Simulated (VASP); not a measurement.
# Ag in VASP: single point with LDA

Aim: the single point of Ag with LDA.

All numbers are computed with VASP 6.6.1; they aren't measurements. Logs are shortened: lines on timing, memory, paths and dates and some standing lists are left out, and cuts for length are marked.

### Step 1. The cell of the first run

The cell holds a slab with vacuum, 4 atoms: a = 2.883 Å, b = 2.883 Å, c = 29.440 Å, α = 90.00°, β = 90.00°, γ = 120.00°.

### Step 2. Single point, LDA

Contents of INCAR:

```
PREC = Accurate
ENCUT = 400
EDIFF = 1E-6
ISMEAR = 1
SIGMA = 0.1
LREAL = F
LASPH = T
NELM = 120
ALGO = Normal
ISIF = 2
LWAVE = F
LCHARG = F
LDIPOL = T
IDIPOL = 3
DIPOL = 0.5 0.5 0.661
GGA = CA
NBANDS = 30
GGA_COMPAT = F
NELMDL = -8
```

Contents of KPOINTS:

```
Automatic mesh
0
Gamma
  15 15 1
```

Contents of POSCAR:

```
Ag
1.0
    1.4417098911      2.4971147812      0.0000000000
   -2.8834197822      0.0000000000      0.0000000000
    0.0000000000      0.0000000000     29.4401730870
Ag
4
Direct
    0.6666666667      0.3333333333      0.5456749272
    0.3333333333      0.6666666667      0.6223992705
    0.0000000000      1.0000000000      0.6997044246
    0.6666666667      0.3333333333      0.7761689171
```

Potentials or basis: VASP PAW LDA potentials, release 64 (Ag).

Command:

```bash
cat potpaw_LDA.64/Ag/POTCAR > POTCAR
mpirun -np 1 vasp_std > vasp.out
```

OUTCAR:

```text
PREC = Accurate
   ENCUT = 400
   EDIFF = 1E-6
   ISMEAR = 1
   LREAL = F
   LASPH = T
   NELM = 120
   ISIF = 2
   GGA = CA
   NELMDL = -8

 ion  position               nearest neighbor table
   1  0.667  0.333  0.546-   2 2.81   2 2.81   2 2.81
   2  0.333  0.667  0.622-   1 2.81   1 2.81   1 2.81   3 2.82   3 2.82   3 2.82
   3  0.000  0.000  0.700-   4 2.80   4 2.80   4 2.80   2 2.82   2 2.82   2 2.82
   4  0.667  0.333  0.776-   3 2.80   3 2.80   3 2.80

  LATTYP: Found a hexagonal cell.
 ALAT       =     2.8834197822
 C/A-ratio  =    10.2101585306

  Lattice vectors:

 A1 = (   1.4417098911,   2.4971147812,   0.0000000000)
 A2 = (  -2.8834197822,   0.0000000000,   0.0000000000)
 A3 = (   0.0000000000,   0.0000000000,  29.4401730870)

Analysis of symmetry for initial positions (statically):
=====================================================================
 Subroutine PRICEL returns:
 Original cell was already a primitive cell.

 Routine SETGRP: Setting up the symmetry group for a
 hexagonal supercell.

 Subroutine GETGRP returns: Found  6 space group operations
 (whereof  6 operations were pure point group operations)
 out of a pool of 24 trial point group operations.

The static configuration has the point symmetry C_3v.

Analysis of symmetry for dynamics (positions and initial velocities):
=====================================================================
 Subroutine PRICEL returns:
 Original cell was already a primitive cell.

 Routine SETGRP: Setting up the symmetry group for a
 hexagonal supercell.

 Subroutine GETGRP returns: Found  6 space group operations
 (whereof  6 operations were pure point group operations)
 out of a pool of 24 trial point group operations.

The dynamic configuration has the point symmetry C_3v.

 Subroutine INISYM returns: Found  6 space group operations
 (whereof  6 operations are pure point group operations),
 and found     1 'primitive' translations

----------------------------------------------------------------------------------------

                                     Primitive cell

  volume of cell :     211.9760

  direct lattice vectors                    reciprocal lattice vectors
     1.441709891  2.497114781  0.000000000     0.000000000  0.400462168  0.000000000
    -2.883419782  0.000000000  0.000000000    -0.346810411  0.200231084  0.000000000
     0.000000000  0.000000000 29.440173087     0.000000000  0.000000000  0.033967192

  length of vectors
     2.883419782  2.883419782 29.440173087     0.400462168  0.400462168  0.033967192

  position of ions in fractional coordinates (direct lattice)
     0.666666667  0.333333333  0.545674927
     0.333333333  0.666666667  0.622399270
     0.000000000  0.000000000  0.699704425
     0.666666667  0.333333333  0.776168917

  ion indices of the primitive-cell ions
   primitive index   ion index
                 1           1
                 2           2
                 3           3
                 4           4

----------------------------------------------------------------------------------------

 KPOINTS: Automatic mesh

Automatic generation of k-mesh.
 Grid dimensions read from file:
 generate k-points for:   15   15    1

 Generating k-lattice:

  Cartesian coordinates                     Fractional coordinates (reciprocal lattice)
     0.000000000  0.026697478  0.000000000     0.066666667  0.000000000  0.000000000
    -0.023120694  0.013348739  0.000000000    -0.000000000  0.066666667  0.000000000
     0.000000000  0.000000000  0.033967192     0.000000000  0.000000000  1.000000000

  Length of vectors
     0.026697478  0.026697478  0.033967192

  Shift w.r.t. Gamma in fractional coordinates (k-lattice)
     0.000000000  0.000000000  0.000000000

 Subroutine IBZKPT returns following result:
 ===========================================

 Found     27 irreducible k-points:

 Following reciprocal coordinates:
            Coordinates               Weight
  0.000000  0.000000  0.000000      1.000000
  0.066667  0.000000  0.000000      6.000000
  0.133333  0.000000  0.000000      6.000000
  0.200000  0.000000  0.000000      6.000000
  0.266667  0.000000  0.000000      6.000000
  0.333333  0.000000  0.000000      6.000000
[... 16 lines left out ...]
  0.333333  0.200000  0.000000     12.000000
  0.400000  0.200000  0.000000      6.000000
 [... further k-points ...]
   k-points           NKPTS =     27   k-points in BZ     NKDIM =     27   number of bands    NBANDS=     30
   number of dos      NEDOS =    301   number of ions     NIONS =      4
   total plane-waves  NPLWV =  76800
   dimension x,y,z NGX =    20 NGY =   20 NGZ =  192
   dimension x,y,z NGXF=    40 NGYF=   40 NGZF=  384
   ions per type =               4
   NGX,Y,Z   is equivalent  to a cutoff of  11.53, 11.53, 10.84 a.u.
   NGXF,Y,Z  is equivalent  to a cutoff of  23.06, 23.06, 21.68 a.u.
 SYSTEM =  unknown system
   PREC   = accura    normal or accurate (medium, high low for compatibility)
   ISTART =      0    job   : 0-new  1-cont  2-samecut
   ICHARG =      2    charge: 1-file 2-atom 10-const
   ISPIN  =      1    spin polarized calculation?
   LNONCOLLINEAR =      F non collinear calculations
   LSORBIT =      F    spin-orbit coupling
   LASPH  =      T    aspherical Exc in radial PAW
   ENCUT  =  400.0 eV  29.40 Ry    5.42 a.u.   4.70  4.70 48.01*2*pi/ulx,y,z
   NELM   =    120;   NELMIN=  2; NELMDL= -8     # of ELM steps
   EDIFF  = 0.1E-05   stopping-criterion for ELM
   LREAL  =      F    real-space projection
   EDIFFG = 0.1E-04   stopping-criterion for IOM
   NSW    =      0    number of steps for IOM
   IBRION =     -1    ionic relax: 0-MD 1-quasi-New 2-CG
   NFREE  =      0    steps in history (QN), initial steepest desc. (CG)
   ISIF   =      2    stress and relaxation
   ISYM   =      2    0-nonsym 1-usesym 2-fastsym
   POTIM  = 0.5000    time-step for ionic-motion
   TEBEG  =    0.0;   TEEND  =   0.0 temperature during run
   PSTRESS=    0.0 pullay stress
   NELECT =      44.0000    total number of electrons
   NUPDOWN=      -1.0000    fix difference up-down
   EMIN   =  10.00;   EMAX   =-10.00  energy-range for DOS
   EFERMI =   0.00;   METHOD = LEGACY
   ISMEAR =     1;   SIGMA  =   0.10  broadening in eV -4-tet -1-fermi 0-gaus
   EFERMI_NEDOS =   21; number of points for ismear=-14 and -15
   IALGO  =     38    algorithm
   IMIX   =      4    mixing-type and parameters
     AMIX     =   0.40;   BMIX     =  1.00
     AMIX_MAG =   1.60;   BMIX_MAG =  1.00
  volume/ion in A,a.u.               =      52.99       357.62
  Fermi-wavevector in a.u.,A,eV,Ry     =   0.969312  1.831734 12.783562  0.939565
  Thomas-Fermi vector in A             =   2.099354
   LORBIT       =      0    0 simple, 1 ext, 2 COOP (PROOUT), +10 PAW based schemes
   GGA     = CA    functional components
   LHFCALC =     F    Hartree Fock is set to
   AEXX    =    0.0000 exact exchange contribution
   IVDW    =     0    specifies the selected vdW correction
   LEPSILON=     F    determine dielectric tensor
   LRPA    =     F    only Hartree local field effects (RPA)
 non-spin polarized calculation
 Methfessel and Paxton  Order N= 1 SIGMA  =   0.10
  energy-cutoff  :      400.00
  volume of cell :      211.98
 maximum number of plane-waves:      3889
 NGX is ok and might be reduce to    20

 dipolmoment           0.000000      0.000000      0.006092 electrons x Angstroem

 number of electron      43.9999996 magnetization

 dipolmoment           0.000000      0.000000     -0.000158 electrons x Angstroem

 Free energy of the ion-electron system (eV)
  ---------------------------------------------------
  ext. energy  EPLUGINS =         0.00000000
  ---------------------------------------------------
  free energy    TOTEN  =       -14.03547760 eV

  energy without entropy =      -14.03401584  energy(sigma->0) =      -14.03499035

 E-fermi :  -0.5043     XC(G=0):  -4.5926

 val. band max:       -0.7323632903   @ k =   0.4000   0.0667   0.0000
 cond. band min:      -0.4988002908   @ k =   0.2000   0.2000   0.0000
 fundamental gap:      0.2335629995
 Fermi energy:        -0.5043137085

 k-point     1 :       0.0000    0.0000    0.0000
  band No.  band energies     occupation
      1      -8.4250      2.00000
      2      -7.4306      2.00000
      3      -7.0819      2.00000
      4      -6.8725      2.00000
      5      -5.6082      2.00000
      6      -5.6082      2.00000
[... 22 lines left out ...]
     29       4.8002      0.00000
     30       5.8212      0.00000

 k-point     2 :       0.0667    0.0000    0.0000
  band No.  band energies     occupation
      1      -8.3041      2.00000
      2      -7.3259      2.00000
      3      -6.9947      2.00000
      4      -6.7826      2.00000
      5      -5.6964      2.00000
      6      -5.6489      2.00000
[... 22 lines left out ...]
     29       4.8963      0.00000
     30       5.9274      0.00000

 k-point     3 :       0.1333    0.0000    0.0000
  band No.  band energies     occupation
      1      -7.9621      2.00000
      2      -7.0537      2.00000
      3      -6.7637      2.00000
      4      -6.5557      2.00000
      5      -5.8837      2.00000
      6      -5.7459      2.00000
[... 22 lines left out ...]
     29       5.1865      0.00000
     30       6.2457      0.00000

 k-point     4 :       0.2000    0.0000    0.0000
  band No.  band energies     occupation
      1      -7.4859      2.00000
      2      -6.7940      2.00000
      3      -6.5470      2.00000
      4      -6.3253      2.00000
      5      -6.0359      2.00000
      6      -5.8484      2.00000
[... 616 lines left out ...]
     29       7.3218      0.00000
     30       7.9827      0.00000

 k-point    23 :       0.3333    0.2000    0.0000
  band No.  band energies     occupation
      1      -6.8313      2.00000
      2      -6.6909      2.00000
      3      -6.5908      2.00000
      4      -6.2877      2.00000
      5      -6.1051      2.00000
      6      -6.0556      2.00000
[... 22 lines left out ...]
     29       7.1872      0.00000
     30       7.8051      0.00000

 k-point    24 :       0.4000    0.2000    0.0000
  band No.  band energies     occupation
      1      -6.8681      2.00000
      2      -6.6923      2.00000
      3      -6.6180      2.00000
      4      -6.2825      2.00000
      5      -6.1725      2.00000
      6      -6.0677      2.00000
[... 22 lines left out ...]
     29       6.8419      0.00000
     30       7.5175      0.00000

 [... further k-points ...]

------------------------ aborting loop because EDIFF is reached ----------------------------------------

 vacuum level on the upper side and lower side of the slab       (xc-potential included)        -0.010        -0.006

  FORCE on cell =-STRESS in cart. coord.  units (eV):
  Direction    XX          YY          ZZ          XY          YZ          ZX
  --------------------------------------------------------------------------------------
  -------------------------------------------------------------------------------------
  Total       -3.1175400     -3.1175400     -0.3324708      0.0000000      0.0000000      0.0000000
  in kB      -23.5632870    -23.5632870     -2.5129125      0.0000000      0.0000000      0.0000000
  external PRESSURE =     -16.5464955 kB  Pullay stress =       0.0000000 kB

 VOLUME and BASIS-vectors are now :
 -----------------------------------------------------------------------------
  energy-cutoff  :      400.00
  volume of cell :      211.98
      direct lattice vectors                 reciprocal lattice vectors
     1.441709891  2.497114781  0.000000000     0.000000000  0.400462168  0.000000000
    -2.883419782  0.000000000  0.000000000    -0.346810411  0.200231084  0.000000000
     0.000000000  0.000000000 29.440173087     0.000000000  0.000000000  0.033967192

 POSITION                                       TOTAL-FORCE (eV/Angst)
 -----------------------------------------------------------------------------------
      0.00000      1.66474     16.06476         0.000000     -0.000000      0.036501
     -1.44171      0.83237     18.32354         0.000000     -0.000000     -0.018236
      0.00000      0.00000     20.59942         0.000000      0.000000     -0.012496
      0.00000      1.66474     22.85055        -0.000000     -0.000000     -0.005768
 -----------------------------------------------------------------------------------
    total drift:                                0.000000      0.000000     -0.000099

  FREE ENERGIE OF THE ION-ELECTRON SYSTEM (eV)
  ---------------------------------------------------
  free  energy   TOTEN  =       -14.0354776033 eV

  energy  without entropy=      -14.0340158369  energy(sigma->0) =      -14.03499035

 vacuum level on the upper side and lower side of the slab         4.204         4.208
```

Wall time 3.5 min (1 thread of Intel Xeon 8481C, shared host); peak memory 0.26 GiB.

Results:

```
Free energy            : -14.0355 eV
Largest force          : 0.037 eV/Å
Band gap on the k mesh : zero (bands 22 and 23 overlap by 6.36 eV)
```

Forces in eV/Å, atoms in the order of the input:
```
Ag   0.000  0.000  0.037
Ag   0.000  0.000 -0.018
Ag   0.000  0.000 -0.012
Ag   0.000  0.000 -0.006
```

Levels at points of the mesh, in eV from the Fermi level:
```
           k point  band 18  band 19  band 20  band 21  band 22  band 23  band 24  band 25  band 26  band 27
(0.00, 0.00, 0.00)    -3.83    -3.53    -3.37    -3.37    -3.10    -3.10    -1.04     0.19     4.31     4.52
```

The gap in the log of VASP goes by the Fermi energy; the results here count the filled bands.